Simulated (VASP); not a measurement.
# In2Te2O (P-3m1) in VASP: a series of runs, part 2 of 2

VASP 6.6.1. Earlier steps stand in the parts before.

### 3 Relaxation of cell and atoms, PBE

This run uses another cell than the first one, of 26.58 Å³/atom.

File INCAR:

```
PREC = Accurate ; ENCUT = 600
EDIFF = 1E-6 ; ISMEAR = 0
SIGMA = 0.15 ; LREAL = False
LASPH = True ; NELM = 80
ALGO = Normal ; ISIF = 3
LWAVE = False ; LCHARG = False
GGA = PE ; IBRION = 2
NSW = 36 ; EDIFFG = -0.08
```

File KPOINTS:

```
Automatic mesh
0
Gamma
  3 3 2
```

File POSCAR:

```
In2Te2O
1.0
    4.9525077400      0.0000000000      0.0000000000
   -2.4762538700      4.2889975200      0.0000000000
    0.0000000000      0.0000000000      6.2575893500
In Te O
2 2 1
Direct
    0.0000000000      0.0000000000      0.7479326800
    0.0000000000      0.0000000000      0.2520673200
    0.3333333300      0.6666666700      0.3954114400
    0.6666666700      0.3333333300      0.6045885600
    0.0000000000      0.0000000000      0.0000000000
```

Potentials or basis: VASP PAW PBE potentials, release 64 (In_d, Te, O).

Started as:

```console
$ cat potpaw_PBE.64/In_d/POTCAR potpaw_PBE.64/Te/POTCAR potpaw_PBE.64/O/POTCAR > POTCAR
$ mpirun -np 1 vasp_std > vasp.out
```

OUTCAR:

```text
PREC = Accurate
   ENCUT = 600
   EDIFF = 1E-6
   ISMEAR = 0
   LREAL = False
   LASPH = True
   NELM = 80
   ISIF = 3
   GGA = PE
   IBRION = 2
   NSW = 36
   EDIFFG = -0.08

 ion  position               nearest neighbor table
   1  0.000  0.000  0.748-   5 1.58   4 3.00   4 3.00   4 3.00   2 3.10   2 3.15   3 3.61   3 3.61
                             3 3.61
   2  0.000  0.000  0.252-   5 1.58   3 3.00   3 3.00   3 3.00   1 3.10   1 3.15   4 3.61   4 3.61
                             4 3.61
   3  0.333  0.667  0.395-   2 3.00   2 3.00   2 3.00   4 3.14   4 3.14   4 3.14   1 3.61   1 3.61
                             1 3.61
   4  0.667  0.333  0.605-   1 3.00   1 3.00   1 3.00   3 3.14   3 3.14   3 3.14   2 3.61   2 3.61
                             2 3.61
   5  0.000  0.000  0.000-   1 1.58   2 1.58

  LATTYP: Found a hexagonal cell.
 ALAT       =     4.9525077400
 C/A-ratio  =     1.2635193479

  Lattice vectors:

 A1 = (   4.9525077400,   0.0000000000,   0.0000000000)
 A2 = (  -2.4762538700,   4.2889975200,   0.0000000000)
 A3 = (   0.0000000000,   0.0000000000,   6.2575893500)

Analysis of symmetry for initial positions (statically):
=====================================================================
 Subroutine PRICEL returns:
 Original cell was already a primitive cell.

 Routine SETGRP: Setting up the symmetry group for a
 hexagonal supercell.

 Subroutine GETGRP returns: Found 12 space group operations
 (whereof 12 operations were pure point group operations)
 out of a pool of 24 trial point group operations.

The static configuration has the point symmetry D_3d.

Analysis of symmetry for dynamics (positions and initial velocities):
=====================================================================
 Subroutine PRICEL returns:
 Original cell was already a primitive cell.

 Routine SETGRP: Setting up the symmetry group for a
 hexagonal supercell.

 Subroutine GETGRP returns: Found 12 space group operations
[... 103 lines left out ...]
   EMIN   =  10.00;   EMAX   =-10.00  energy-range for DOS
   EFERMI =   0.00;   METHOD = LEGACY
   ISMEAR =     0;   SIGMA  =   0.15  broadening in eV -4-tet -1-fermi 0-gaus
   EFERMI_NEDOS =   21; number of points for ismear=-14 and -15
   IALGO  =     38    algorithm
   IMIX   =      4    mixing-type and parameters
     AMIX     =   0.40;   BMIX     =  1.00
     AMIX_MAG =   1.60;   BMIX_MAG =  1.00
  volume/ion in A,a.u.               =      26.58       179.40
  Fermi-wavevector in a.u.,A,eV,Ry     =   1.132478  2.140073 17.449555  1.282506
  Thomas-Fermi vector in A             =   2.269179
   LORBIT       =      0    0 simple, 1 ext, 2 COOP (PROOUT), +10 PAW based schemes
   GGA     = PE    functional components
   LHFCALC =     F    Hartree Fock is set to
   AEXX    =    0.0000 exact exchange contribution
   IVDW    =     0    specifies the selected vdW correction
   LEPSILON=     F    determine dielectric tensor
   LRPA    =     F    only Hartree local field effects (RPA)
 conjugate gradient relaxation of ions
 non-spin polarized calculation
 Gauss-broadening in eV      SIGMA  =   0.15
  energy-cutoff  :      600.00
  volume of cell :      132.92
 maximum number of plane-waves:      4476
 NGX is ok and might be reduce to    40

--------------------------------------- Ionic step        1  -------------------------------------------

 number of electron      44.0000007 magnetization

 Free energy of the ion-electron system (eV)
  ---------------------------------------------------
  ext. energy  EPLUGINS =         0.00000000
  ---------------------------------------------------
  free energy    TOTEN  =       -10.70391511 eV

  energy without entropy =      -10.67681022  energy(sigma->0) =      -10.69036266

------------------------ aborting loop because EDIFF is reached ----------------------------------------

  FORCE on cell =-STRESS in cart. coord.  units (eV):
  Direction    XX          YY          ZZ          XY          YZ          ZX
  --------------------------------------------------------------------------------------
  -------------------------------------------------------------------------------------
  Total        4.2302829      4.2302829     72.0217267      0.0000000      0.0000000     -0.0000000
  in kB       50.9908177     50.9908178    868.1326583      0.0000000      0.0000000     -0.0000000
  external PRESSURE =     323.3714313 kB  Pullay stress =       0.0000000 kB
[... 463 lines left out ...]
     25       8.8103      0.00000
     26       8.8103      0.00000

[... ionic steps 4 to 29 ...]

--------------------------------------- Ionic step       30  -------------------------------------------

 number of electron      43.9999978 magnetization

------------------------ aborting loop because EDIFF is reached ----------------------------------------
[... 73 lines left out ...]
--------------------------------------- Ionic step       32  -------------------------------------------

 number of electron      44.0000006 magnetization

 Free energy of the ion-electron system (eV)
  ---------------------------------------------------
  ext. energy  EPLUGINS =         0.00000000
  ---------------------------------------------------
  free energy    TOTEN  =       -18.73421308 eV

  energy without entropy =      -18.73030904  energy(sigma->0) =      -18.73226106

 E-fermi :   3.2704     XC(G=0):  -8.2701

 val. band max:        3.0187799524   @ k =   0.3333   0.3333   0.0000
 cond. band min:       3.4268174465   @ k =   0.0000   0.0000   0.0000
 fundamental gap:      0.4080374941
 Fermi energy:         3.2703785114
[... 204 lines left out ...]
  FREE ENERGIE OF THE ION-ELECTRON SYSTEM (eV)
  ---------------------------------------------------
  free  energy   TOTEN  =       -18.7342130786 eV

  energy  without entropy=      -18.7303090355  energy(sigma->0) =      -18.73226106

 reached required accuracy - stopping structural energy minimisation
```

Wall time 28 min (1 thread of Intel Xeon 8259CL, shared host); peak memory 0.27 GiB.

Results:

- Free energy: -18.7342 eV
- Relaxed volume: 32.04 Å³/atom
- Relaxed cell: a = 4.569 Å, b = 4.569 Å, c = 8.861 Å, α = 90.00°, β = 90.00°, γ = 120.00°
- Space group after relaxing (to 0.1 Å): P-3m1 (No. 164)
- Pressure after relaxing: 0.2 GPa
- Largest force after relaxing: 0.063 eV/Å
- Band gap on the k mesh: 0.41 eV (least direct gap 0.47 eV)

Forces in eV/Å, atoms in the order of the input:
```
In   0.000  0.000  0.027
In   0.000  0.000 -0.027
Te   0.000  0.000 -0.063
Te   0.000  0.000  0.063
O    0.000  0.000  0.000
```

Final structure:
```yaml
crystal:
  lattice:
    - [4.56914, 0.00000, 0.00000]
    - [-2.28457, 3.95699, 0.00000]
    - [0.00000, 0.00000, 8.86142]
  atoms:
    - { symbol: In, position: [0.00000, 0.00000, 0.77777] }
    - { symbol: In, position: [0.00000, 0.00000, 0.22223] }
    - { symbol: Te, position: [0.33333, 0.66667, 0.35488] }
    - { symbol: Te, position: [0.66667, 0.33333, 0.64512] }
    - { symbol: O, position: [0.00000, 0.00000, 0.00000] }
```

Caveat: the k points lie up to 0.53 Å⁻¹ apart in the final cell; the volume moved by over 15 % at a fixed basis, so the end points are rough; semilocal functionals underestimate gaps, and a narrow one can read as zero; spin-orbit coupling is left out, which moves the levels of the heavy elements; the relaxation stopped at a loose force limit of 0.08 eV/Å, so its end isn't a converged minimum. A k mesh can miss the band edges.

### 4 Single point, PBE

File INCAR:

```
PREC = Accurate
ENCUT = 520
EDIFF = 1E-6
ISMEAR = 0
SIGMA = 0.1
LREAL = F
LASPH = T
NELM = 100
ALGO = Normal
ISIF = 2
LWAVE = F
LCHARG = T
GGA = PE
LELF = T
LVHAR = T
NBANDS = 55
```

File KPOINTS:

```
regular mesh
0
Gamma
  3 3 1
```

File POSCAR:

```
In2Te2O
1.0
    4.4364485183      0.0000000000      0.0000000000
   -2.2182242591      3.8420771195      0.0000000000
    0.0000000000      0.0000000000     20.9946894218
In Te O
4 4 2
Direct
    0.0000000000      0.0000000000      0.4061586151
    0.0000000000      0.0000000000      0.9061586151
    0.0000000000      0.0000000000      0.0938413849
    0.0000000000      0.0000000000      0.5938413849
    0.3333333333      0.6666666667      0.1555638955
    0.3333333333      0.6666666667      0.6555638955
    0.6666666667      0.3333333333      0.3444361045
    0.6666666667      0.3333333333      0.8444361045
    0.0000000000      0.0000000000      0.0000000000
    0.0000000000      0.0000000000      0.5000000000
```

Started as:

```console
$ cat potpaw_PBE.64/In_d/POTCAR potpaw_PBE.64/Te/POTCAR potpaw_PBE.64/O/POTCAR > POTCAR
$ mpirun -np 1 vasp_std > vasp.out
```

It took 3.6 min on 1 thread of Intel Xeon 8259CL, shared host; peak memory 0.47 GiB.

It converged, with:

* Free energy: -37.8226 eV
* Pressure: 0.6 GPa
* Largest force: 0.049 eV/Å
* Band gap on the k mesh: 1.05 eV

Forces in eV/Å, atoms in the order of the input:
```
In   0.000  0.000 -0.049
In   0.000  0.000 -0.049
In   0.000  0.000  0.049
In   0.000  0.000  0.049
Te   0.000  0.000  0.038
Te   0.000  0.000  0.038
Te   0.000  0.000 -0.038
Te   0.000  0.000 -0.038
O    0.000  0.000  0.000
O    0.000  0.000  0.000
```

Stress tensor (GPa, compression positive):
```
0.71 0.00 0.00
0.00 0.71 0.00
0.00 0.00 0.30
```

Levels at points of the mesh, in eV from the valence-band top:
| k point | band 40 | band 41 | band 42 | band 43 | band 44 | band 45 | band 46 | band 47 | band 48 | band 49 |
| --- | --- | --- | --- | --- | --- | --- | --- | --- | --- | --- |
| (0.00, 0.00, 0.00) | -0.26 | -0.05 | -0.05 | 0.00 | 0.00 | 1.05 | 1.53 | 1.76 | 1.95 | 3.99 |

Caveat: the k points lie up to 0.55 Å⁻¹ apart; spin-orbit coupling is left out, which moves the levels of the heavy elements; this functional lacks dispersion, which binds layers or chains, so the pressure and a relaxed spacing across them are unreliable.

### 5 Single point, PBE

This run uses another cell than the first one, of 35.79 Å³/atom.

File INCAR:

```
SYSTEM = In2Te2O
ALGO = Normal ; EDIFF = 1E-7
ENCUT = 520 ; GGA = PE
ISIF = 2 ; ISMEAR = 0
LASPH = .TRUE. ; LCHARG = .FALSE.
LREAL = .FALSE. ; LWAVE = .FALSE.
NBANDS = 30 ; NELM = 80
PREC = Accurate ; SIGMA = 0.02
```

File KPOINTS:

```
k-points
0
G
  6 6 4
  0 0 0
```

File POSCAR:

```
In2Te2O
1.0
    4.4364485183      0.0000000000      0.0000000000
   -2.2182242591      3.8420771195      0.0000000000
    0.0000000000      0.0000000000     10.4973447109
In Te O
2 2 1
Direct
    0.0000000000      0.0000000000      0.8123172302
    0.0000000000      0.0000000000      0.1876827698
    0.3333333333      0.6666666667      0.3111277910
    0.6666666667      0.3333333333      0.6888722090
    0.0000000000      0.0000000000      0.0000000000
```

Started as:

```console
$ cat potpaw_PBE.64/In_d/POTCAR potpaw_PBE.64/Te/POTCAR potpaw_PBE.64/O/POTCAR > POTCAR
$ mpirun -np 1 vasp_std > vasp.out
```

It took 4.6 min on 1 thread of Intel Xeon 8259CL, shared host; peak memory 0.35 GiB.

The run converged. Its results:

| Property | Result |
| --- | --- |
| Free energy | -19.2258 eV |
| Pressure | 0.1 GPa |
| Largest force | 0.052 eV/Å |
| Band gap on the k mesh | 1.07 eV |

Forces on the atoms (eV/Å):
```
In   0.000  0.000 -0.052
In   0.000  0.000  0.052
Te   0.000  0.000  0.014
Te   0.000  0.000 -0.014
O    0.000  0.000  0.000
```

Stress tensor (GPa, compression positive):
```
-0.01  0.00  0.00
 0.00 -0.01  0.00
 0.00  0.00  0.24
```

Levels at points of the mesh, in eV from the valence-band top:
```tsv
k point	band 18	band 19	band 20	band 21	band 22	band 23	band 24	band 25	band 26	band 27
(0.00, 0.00, 0.00)	-0.69	-0.31	-0.31	0.00	0.00	1.07	1.97	4.02	4.67	4.67
(0.50, 0.00, 0.00)	-1.67	-1.18	-1.17	-0.42	-0.38	1.94	2.38	3.31	4.71	6.12
(0.00, 0.00, 0.50)	-1.04	-0.27	-0.27	-0.05	-0.05	1.55	1.78	4.23	4.75	4.75
(0.50, 0.00, 0.50)	-1.58	-1.27	-1.27	-0.33	-0.31	1.61	2.61	3.75	3.94	5.88
```

Caveat: spin-orbit coupling is left out, which moves the levels of the heavy elements; this functional lacks dispersion, which binds layers or chains, so the pressure and a relaxed spacing across them are unreliable.

### 6 Single point, PBE

This run uses another cell than the first one, of 36.00 Å³/atom.

File INCAR:

```
PREC = Accurate
ENCUT = 520
EDIFF = 1E-6
ISMEAR = 0
SIGMA = 0.01
LREAL = F
LASPH = T
NELM = 60
ALGO = Normal
ISIF = 2
LWAVE = F
LCHARG = F
GGA = PE
NBANDS = 30
```

File KPOINTS:

```
Automatic mesh
0
Gamma
  6 6 4
```

File POSCAR:

```
In2Te2O
1.0
    4.4360750663      0.0000000000      0.0000000000
   -2.2180375331      3.8417537006      0.0000000000
    0.0000000000      0.0000000000     10.5604984349
In Te O
2 2 1
Direct
    0.0000000000      0.0000000000      0.8134302255
    0.0000000000      0.0000000000      0.1865697745
    0.3333333333      0.6666666667      0.3092846820
    0.6666666667      0.3333333333      0.6907153180
    0.0000000000      0.0000000000      0.0000000000
```

Potentials or basis: VASP PAW PBE potentials, release 64 (In_d, Te, O).

Started as:

```console
$ cat potpaw_PBE.64/In_d/POTCAR potpaw_PBE.64/Te/POTCAR potpaw_PBE.64/O/POTCAR > POTCAR
$ mpirun -np 1 vasp_std > vasp.out
```

OUTCAR:

```text
PREC = Accurate
   ENCUT = 520
   EDIFF = 1E-6
   ISMEAR = 0
   LREAL = F
   LASPH = T
   NELM = 60
   ISIF = 2
   GGA = PE

 ion  position               nearest neighbor table
   1  0.000  0.000  0.813-   5 1.97   4 2.87   4 2.87   4 2.87   2 3.94
   2  0.000  0.000  0.187-   5 1.97   3 2.87   3 2.87   3 2.87   1 3.94
   3  0.333  0.667  0.309-   2 2.87   2 2.87   2 2.87
   4  0.667  0.333  0.691-   1 2.87   1 2.87   1 2.87
   5  0.000  0.000  0.000-   1 1.97   2 1.97
[... 994 lines left out ...]
  --------------------------------------------------------------------------------------
  -------------------------------------------------------------------------------------
  Total       -0.0143181     -0.0143181      0.2399274     -0.0000000      0.0000000     -0.0000000
  in kB       -0.1274624     -0.1274624      2.1358842     -0.0000000      0.0000000     -0.0000000
  external PRESSURE =       0.6269864 kB  Pullay stress =       0.0000000 kB

 VOLUME and BASIS-vectors are now :
 -----------------------------------------------------------------------------
  energy-cutoff  :      520.00
  volume of cell :      179.98
      direct lattice vectors                 reciprocal lattice vectors
     4.436075066  0.000000000  0.000000000     0.225424499  0.130148895  0.000000000
    -2.218037533  3.841753701  0.000000000     0.000000000  0.260297791  0.000000000
     0.000000000  0.000000000 10.560498435     0.000000000  0.000000000  0.094692500

 POSITION                                       TOTAL-FORCE (eV/Angst)
 -----------------------------------------------------------------------------------
      0.00000      0.00000      8.59023        -0.000000      0.000000     -0.050677
      0.00000      0.00000      1.97027         0.000000     -0.000000      0.050677
     -0.00000      2.56117      3.26620        -0.000000      0.000000      0.015980
      2.21804      1.28058      7.29430         0.000000     -0.000000     -0.015980
      0.00000      0.00000      0.00000         0.000000      0.000000      0.000000
 -----------------------------------------------------------------------------------
    total drift:                                0.000000      0.000000     -0.000000

  FREE ENERGIE OF THE ION-ELECTRON SYSTEM (eV)
  ---------------------------------------------------
  free  energy   TOTEN  =       -19.2257963697 eV

  energy  without entropy=      -19.2257963697  energy(sigma->0) =      -19.22579637
```

OSZICAR:

```text
N       E                     dE             d eps       ncg     rms          rms(c)
DAV:   1     0.376600841377E+03    0.37660E+03   -0.18744E+04  1440   0.144E+03
DAV:   2     0.313054350012E+02   -0.34530E+03   -0.33114E+03  1486   0.359E+02
DAV:   3    -0.202227279572E+02   -0.51528E+02   -0.50479E+02  1988   0.149E+02
DAV:   4    -0.225220709501E+02   -0.22993E+01   -0.22921E+01  1730   0.319E+01
DAV:   5    -0.226045151695E+02   -0.82444E-01   -0.82426E-01  1956   0.621E+00    0.132E+01
DAV:   6    -0.193177927572E+02    0.32867E+01   -0.13246E+01  2180   0.318E+01    0.102E+01
DAV:   7    -0.192955123087E+02    0.22280E-01   -0.18585E+00  1590   0.745E+00    0.389E+00
DAV:   8    -0.192482395041E+02    0.47273E-01   -0.33992E-01  1894   0.298E+00    0.213E+00
DAV:   9    -0.192259704465E+02    0.22269E-01   -0.45639E-02  2468   0.291E+00    0.900E-01
DAV:  10    -0.192247174583E+02    0.12530E-02   -0.24064E-02  1788   0.122E+00    0.197E-01
DAV:  11    -0.192253263455E+02   -0.60889E-03   -0.52796E-03  1680   0.365E-01    0.902E-02
DAV:  12    -0.192257733307E+02   -0.44699E-03   -0.62851E-04  1856   0.154E-01    0.656E-02
DAV:  13    -0.192257898382E+02   -0.16508E-04   -0.19788E-04  1940   0.105E-01    0.180E-02
DAV:  14    -0.192257913462E+02   -0.15080E-05   -0.27531E-05  1868   0.297E-02    0.121E-02
DAV:  15    -0.192257941581E+02   -0.28118E-05   -0.32424E-06  1496   0.101E-02    0.801E-03
DAV:  16    -0.192257962127E+02   -0.20547E-05   -0.39683E-06  1284   0.118E-02    0.334E-03
DAV:  17    -0.192257963697E+02   -0.15697E-06   -0.71116E-07  1220   0.613E-03
   1 F= -.19225796E+02 E0= -.19225796E+02  d E =-.443566E-31
```

stdout:

```text
POSCAR found type information on POSCAR InTeO
 POSCAR found :  3 types and       5 ions
 scaLAPACK will be used
 LDA part: xc-table for (Slater+PW92), standard interpolation
 POSCAR, INCAR and KPOINTS ok, starting setup
 FFT: planning ... GRIDC
 FFT: planning ... GRID_SOFT
 FFT: planning ... GRID
 WAVECAR not read
 entering main loop
```

Run time: 4.2 min. Hardware: 1 thread of Intel Xeon 8259CL, shared host; peak memory 0.35 GiB.

Results:

```yaml
Free_energy: -19.2258 eV
Pressure: 0.1 GPa
Largest_force: 0.051 eV/Å
Band_gap_on_the_k_mesh: 1.08 eV
```

Forces on the atoms (eV/Å):
```
In   0.000  0.000 -0.051
In   0.000  0.000  0.051
Te   0.000  0.000  0.016
Te   0.000  0.000 -0.016
O    0.000  0.000  0.000
```

Levels at points of the mesh, in eV from the valence-band top:
```tsv
k point	band 20	band 21	band 22	band 23	band 24	band 25
(0.00, 0.00, 0.00)	-0.31	0.00	0.00	1.08	1.96	4.02
(0.50, 0.00, 0.00)	-1.18	-0.41	-0.38	1.93	2.38	3.32
(0.00, 0.00, 0.50)	-0.27	-0.04	-0.04	1.56	1.76	4.23
(0.50, 0.00, 0.50)	-1.26	-0.33	-0.31	1.62	2.60	3.74
```

Caveat: spin-orbit coupling is left out, which moves the levels of the heavy elements; this functional lacks dispersion, which binds layers or chains, so the pressure and a relaxed spacing across them are unreliable.

### 7 Overview

| task | cell | k mesh | cutoff (eV) | smearing | gap on the mesh (eV) | pressure (GPa) | largest force (eV/Å) |
| --- | --- | --- | --- | --- | --- | --- | --- |
| single point | a = 4.552, b = 4.552, c = 9.189 Å, angles 90.0, 90.0, 120.0°, 5 atoms, atomic positions A | 3 × 3 × 2 | 520 | gaussian 0.15 eV | 0.59 | 0.2 | 0.08 |
| relaxation of cell and atoms | relaxed from a = 4.953, b = 4.953, c = 6.258 Å, angles 90.0, 90.0, 120.0°, 5 atoms, atomic positions B | 3 × 3 × 2 | 600 | gaussian 0.15 eV | 0.41 | 0.2 | 0.06 |
| single point | a = 4.436, b = 4.436, c = 20.995 Å, angles 90.0, 90.0, 120.0°, 10 atoms, atomic positions C | 3 × 3 × 1 | 520 | gaussian 0.1 eV | 1.05 | 0.6 | 0.05 |
| single point | a = 4.436, b = 4.436, c = 10.497 Å, angles 90.0, 90.0, 120.0°, 5 atoms, atomic positions D | 6 × 6 × 4 | 520 | gaussian 0.02 eV | 1.07 | 0.1 | 0.05 |
| single point | a = 4.436, b = 4.436, c = 10.560 Å, angles 90.0, 90.0, 120.0°, 5 atoms, atomic positions E | 6 × 6 × 4 | 520 | gaussian 0.01 eV | 1.08 | 0.1 | 0.05 |

Alike in all rows: level PBE; potentials or basis VASP PAW PBE potentials, release 64 (In_d, Te, O); no spin polarisation.

Caveats: some runs use coarse meshes; spin-orbit coupling is left out, which moves the levels of the heavy elements; this functional lacks dispersion, which binds layers or chains, so the pressure and a relaxed spacing across them are unreliable (at least some runs); semilocal functionals underestimate gaps, and a narrow one can read as zero (at least some runs); the volume moved by over 15 % at a fixed basis, so the end points are rough (at least some runs); the relaxation stopped at a loose force limit of 0.08 eV/Å, so its end isn't a converged minimum (at least some runs).

Total energies depend on the potentials used, so only differences within one code and one set of settings carry meaning.
